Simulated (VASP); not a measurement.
# BN: single point with LDA

BN:

```
B N
1.0
     2.46908    0.00000    0.00000
    -1.23454    2.13829    0.00000
     0.00000    0.00000    5.48338
B N
2 2
Direct
  0.33333 0.66667 0.25000
  0.66667 0.33333 0.75000
  0.33333 0.66667 0.75000
  0.66667 0.33333 0.25000
```

```
Program             : VASP 6.6.1
Task                : single point
Functional          : LDA
Potentials or basis : VASP PAW LDA potentials, release 64 (B, N)
Cutoff              : 600 eV
k mesh              : 18 × 18 × 8
Occupations         : gaussian, width 0.02 eV
Spin                : no spin polarisation
```

The pressure is 12.9 GPa and the band gap on the k mesh is 3.80 eV (least direct gap 4.18 eV).

Stress tensor (GPa, compression positive):
```
13.19  0.00  0.00
 0.00 13.19  0.00
 0.00  0.00 12.21
```

Levels at points of the mesh, in eV from the valence-band top:
```
           k point  band 5  band 6  band 7  band 8  band 9  band 10  band 11  band 12
(0.00, 0.00, 0.00)   -1.56   -1.56   -1.36   -1.36    6.75    11.36    11.36    11.86
(0.50, 0.00, 0.00)   -4.55   -4.23   -2.66   -0.30    3.92     6.72     9.78    10.12
(0.00, 0.00, 0.50)   -1.46   -1.46   -1.46   -1.46   10.17    10.17    11.60    11.60
(0.50, 0.00, 0.50)   -4.39   -4.39   -1.21   -1.21    4.42     4.42    10.25    10.25
```

It took 2 min on 1 thread of Intel Xeon 8481C, on a shared host, peak memory 0.2 GiB.

Caveat: the cell stands under pressure. A k mesh can miss the band edges.
